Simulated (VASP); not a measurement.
System: CO2, in a box.

```
C O
1.0
    12.00000    0.00000    0.00000
     0.00000   12.50000    0.00000
     0.00000    0.00000   13.00000
C O
1 2
Direct
  0.50000 0.50000 0.50000
  0.50000 0.50000 0.59005
  0.50000 0.50000 0.40995
```

Base run:

| Property | Result |
| --- | --- |
| Program | VASP 6.6.1 |
| Functional | RPBE |
| Potentials or basis | VASP PAW PBE potentials, release 64 (C, O) |
| Cutoff | 520 eV |
| k mesh | 1 × 1 × 1 |
| Occupations | gaussian, width 0.01 eV |
| Spin | no spin polarisation |

Its results: gap between the frontier levels 7.93 eV; largest force 1.070 eV/Å.

Question: After a change of settings the same cell gave: gap between the frontier levels 8.23 eV; largest force 0.242 eV/Å. Which change was it?
A. functional from RPBE to PBE; dispersion from none to D3(BJ)
B. functional from RPBE to PBE
C. functional from RPBE to LDA; potentials or basis from VASP PAW PBE potentials, release 64 (C, O) to VASP PAW LDA potentials, release 64 (C, O)

Answer: C.

Caveats: the PAW data sets were made with another functional, which shifts forces and pressure a little (at least some runs).

Wall-clock times with 3 atoms in the input: LDA single point, 2 min; PBE+D3(BJ) single point, 2.4 min; RPBE single point, 2.5 min; PBE single point, 2.9 min. They ran on one MPI rank of Intel Xeon 6975P-C (Granite Rapids). Launch command: `mpirun -np 1 vasp_gam > vasp.out`. This isn't a like-for-like benchmark. The hosts were shared with other jobs, which can slow a run.
